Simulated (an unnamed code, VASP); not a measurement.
This is a calculation of CaF2 for VASP 6.6.1.

Contents of INCAR:

```
SYSTEM = CaF2
  PREC = Accurate
  ENCUT = 600
  EDIFF = 1E-6
  ISMEAR = -1
  SIGMA = 0.05
  LREAL = .False.
  LASPH = .True.
  NELM = 120
  ALGO = Normal
  ISIF = 2
  LWAVE = .False.
  LCHARG = .False.
  GGA = PE
  IVDW = 13
  NBANDS = 19
  GGA_COMPAT = .False.
```

KPOINTS

```
Automatic mesh
0
Gamma
  8 8 8
  0 0 0
```

The input POSCAR:

```
CaF2
1.0
    0.0000000000      2.7126705887      2.7126705887
    2.7126705887      0.0000000000      2.7126705887
    2.7126705887      2.7126705887      0.0000000000
Ca F
1 2
Direct
    0.0000000000      0.0000000000      0.0000000000
    0.7500000000      0.7500000000      0.7500000000
    0.2500000000      0.2500000000      0.2500000000
```

Potentials or basis: VASP PAW PBE potentials, release 64 (Ca_sv, F).

The run is started by

```bash
$ cat potpaw_PBE.64/Ca_sv/POTCAR potpaw_PBE.64/F/POTCAR > POTCAR
$ mpirun -np 1 vasp_std > vasp.out
```

Problem. Translate it to the unnamed code. Potentials there: unnamed-code PAW.

Solution. As run (the cutoff follows the program's own potentials):

Contents of input.yaml:

```yaml
crystal:
  lattice:
    - [0.0, 2.7126705887, 2.7126705887]
    - [2.7126705887, 0.0, 2.7126705887]
    - [2.7126705887, 2.7126705887, 0.0]
  atoms:
    - { symbol: Ca, position: [0.0, 0.0, 0.0] }
    - { symbol: F, position: [0.75, 0.75, 0.75] }
    - { symbol: F, position: [0.25, 0.25, 0.25] }
hamiltonian:
  xc: pbe
  pseudopotentials: { kind: paw }
  dispersion: d4
kpoints:
  mp_grid: { grid: [8, 8, 8] }
scf:
  occupations: { method: fermi_dirac, width: 0.05 }
output:
  forces: true
  stress: true
  eigenvalues: true
```

Potentials or basis: unnamed-code PAW.

Command:

```console
$ dft run input.yaml --threads 2 --pin off --max-ram 5120MiB --backend cpu --events-out ev --progress --plain --runs-dir out
```

Both were run:

|  | VASP | unnamed code | unnamed code less VASP |
| --- | --- | --- | --- |
| gap on the k mesh at the Fermi level (eV) | 7.40 | 7.42 | +0.022 |
| least direct gap on the mesh (eV) | 7.66 | 7.68 | +0.020 |
| pressure (GPa) | 3.0 | 2.7 | -0.27 |

Time and hardware:

- unnamed code: 1.3 s of wall time on 2 threads of an Arm Neoverse V1, started by `dft run input.yaml --threads 2 --pin off --max-ram 5120MiB --backend cpu --events-out ev --progress --plain --runs-dir out`.

Each run was timed once on a host shared with other jobs, which can slow it. A time includes anything else that the run computed. The unnamed code was a development build.
